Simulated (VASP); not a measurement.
Write the native input for VASP 6.6.1 that does the following.

| Quantity | Value |
| --- | --- |
| Task | relaxation of cell and atoms |
| Functional | PBE |
| Potentials or basis | VASP PAW PBE potentials, release 64 (H, Mo_sv) |
| Cutoff | 600 eV |
| k mesh | 6 × 6 × 6 |
| Occupations | gaussian, width 0.1 eV |
| Spin | no spin polarisation |
| Dipole correction | no |
| Further INCAR settings | ALGO = Normal; EDIFF = 1e-06; IBRION = 2; EDIFFG = -0.04; NSW = 90; ISIF = 3 |

The structure of Mo2H3 lies in POSCAR:

```
Mo2H3
1.0
    3.4703444451      0.0000000000      0.0000000000
    0.0000000000      3.4703444451      0.0000000000
    0.0000000000      0.0000000000      3.4703444451
H Mo
3 2
Direct
    0.5000000000      0.0000000000      0.0000000000
    0.0000000000      0.5000000000      0.0000000000
    0.0000000000      0.0000000000      0.5000000000
    0.5000000000      0.5000000000      0.5000000000
    0.0000000000      0.0000000000      0.0000000000
```

The cell was generated, and may not be a known phase.

These files were run (other wordings do the same):

INCAR

```
PREC = Accurate
ENCUT = 600
EDIFF = 1E-6
ISMEAR = 0
SIGMA = 0.1
LREAL = F
LASPH = T
NELM = 80
ALGO = Normal
ISIF = 3
LWAVE = F
LCHARG = F
GGA = PE
IBRION = 2
NSW = 90
EDIFFG = -0.04
```

KPOINTS

```
regular mesh
0
Gamma
  6 6 6
```

Potentials or basis: VASP PAW PBE potentials, release 64 (H, Mo_sv).

Launch:

```console
$ cat potpaw_PBE.64/H/POTCAR potpaw_PBE.64/Mo_sv/POTCAR > POTCAR
$ mpirun -np 1 vasp_std > vasp.out
```

It gave:

The pressure after relaxing is -0.4 GPa and the band gap on the k mesh is zero (an odd number of electrons rules out a gap without spin polarisation).

Caveat: the relaxation stopped at its first step, so nothing moved; an odd number of electrons without spin polarisation forces a metal; a magnetic or distorted state may lie lower.

Run time: 9.6 s on 1 thread of Intel Xeon 8481C, with other jobs on the host, peak memory 0.16 GiB.
